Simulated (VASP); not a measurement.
Write the native input for VASP 6.6.1 that does the following.

| Quantity | Value |
| --- | --- |
| Task | single point |
| Functional | PBEsol |
| Potentials or basis | VASP PAW PBE potentials, release 64 (Fe, Co) |
| Cutoff | 400 eV |
| k mesh | 1 × 1 × 1, shifted |
| Occupations | fermi-dirac, width 0.05 eV |
| Spin | no spin polarisation |
| Dipole correction | no |
| Mended | yes |
| Further INCAR settings | LREAL = Auto; ALGO = Normal; EDIFF = 1e-06; NBANDS = 116; ISYM = -1 |

The structure of Fe7Co lies in POSCAR:

```
Fe7Co
1.0
    6.5711100000     -0.2250530000      0.0875820000
   -0.2250530000      6.2965610000     -0.2020190000
    0.0875820000     -0.2020190000      6.5998730000
Fe Co
21 3
Direct
    0.9597876127      0.2846591369      0.9046997473
    0.7243384261      0.1938542449      0.6092919110
    0.8100887312      0.5455015716      0.4623279101
    0.3214171090      0.4649866136      0.9098039883
    0.3944337277      0.8805421943      0.1010852722
    0.4095724194      0.3387243223      0.5787319812
    0.0617504707      0.0583704542      0.1453872993
    0.3575650958     -0.0119973862      0.4823636809
    0.8716358449      0.8860793409      0.7009407987
    0.2151640652      0.0842035708      0.8194209528
    0.0726091362      0.8037141947      0.3511528608
    0.7346653475      0.5480266299      0.7862600282
    0.5596296481      0.1926451507      0.9462605564
    0.0320215327      0.4471002943      0.2258140792
    0.6726439714      0.8564965931      0.3540978866
    0.0404605877      0.1966925994      0.5196648516
    0.3429937900      0.2532891824      0.2167519201
    0.5148524567      0.8271639163      0.7446575138
    0.6607787958      0.5694899653      0.1223798496
    0.7457263500      0.9196173836      0.0158796963
    0.7407220900      0.2216601449      0.2636380486
    0.0210343408      0.6816780500      0.9629915134
    0.1023993869      0.5715097634      0.6398843565
    0.3608082840      0.6293818777      0.3672941565
```

The input as run:

INCAR

```
ALGO = Normal
EDIFF = 1E-6
ENCUT = 400
GGA = PS
GGA_COMPAT = F
ISIF = 2
ISMEAR = -1
ISYM = -1
LASPH = T
LCHARG = F
LREAL = Auto
LWAVE = F
NBANDS = 116
NELM = 120
PREC = Accurate
SIGMA = 0.05
```

KPOINTS

```
explicit points
1
Reciprocal
  0.25000000   0.25000000   0.25000000 1
```

Potentials or basis: VASP PAW PBE potentials, release 64 (Fe, Co).

Launch:

```console
$ cat potpaw_PBE.64/Fe/POTCAR potpaw_PBE.64/Co/POTCAR > POTCAR
$ mpirun -np 1 vasp_std > vasp.out
```

It gave:

```yaml
Pressure: -20.9 GPa
Largest_force: 1.976 eV/Å
Band_gap_on_the_k_mesh: zero (an odd number of electrons rules out a gap without spin polarisation)
```

Caveat: the atoms stand as in a frame of molecular dynamics; the PAW data sets were made with another functional, which shifts forces and pressure a little; the run has no spin polarisation.

It took 2.7 min on 1 thread of Intel(R) Xeon(R) 6975P-C (Granite Rapids), with other jobs on the host, peak memory 0.3 GiB.
